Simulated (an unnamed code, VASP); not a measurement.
Sn: VASP beside the unnamed code

```
Sn
1.0
    -1.89465    1.89465    2.08412
     1.89465   -1.89465    2.08412
     1.89465    1.89465   -2.08412
Sn
1
Cartesian
  0.0000 0.0000 0.0000
```

Change from the starting cell: strain +0.1000 x Voigt [0, 0, 1, 0, 0, 0], atoms carried along.

Alike in both runs: task single point; functional r2SCAN; k mesh 18 × 18 × 18; occupations gaussian, width 0.15 eV; no spin polarisation.

```csv
,VASP,unnamed code
version,VASP 6.6.1,unnamed code
potentials or method,"VASP PAW PBE potentials, release 64 (Sn_d)","scalar-relativistic, plane waves, PAW"
plane-wave cutoff (eV),520,500
valence electrons in the cell,14,14
```

|  | VASP | unnamed code | unnamed code less VASP |
| --- | --- | --- | --- |
| gap on the k mesh at the Fermi level (eV) | none | none | - |
| pressure (GPa) | -4.2 | -4.2 | +0.03 |
| traceless stress, the component that is largest in VASP (GPa) | 0.37 | 0.37 | +0.001 |

VASP's potentials were made for PBE, not for r2SCAN. A gap of «none» marks a metal or a gap that the smearing closes.

Run times:

- unnamed code: 21 s of wall time on 1 thread of an AMD EPYC (Zen 3), started by `dft run input.yaml --threads 1 --pin off --max-ram 2560MiB --backend cpu --events-out ev --progress --plain --runs-dir out`.

Each time is that of a single run on a shared host, so it is rough. A run may also have computed things that aren't shown. The unnamed code was a development build. These times show the scale of the cost.
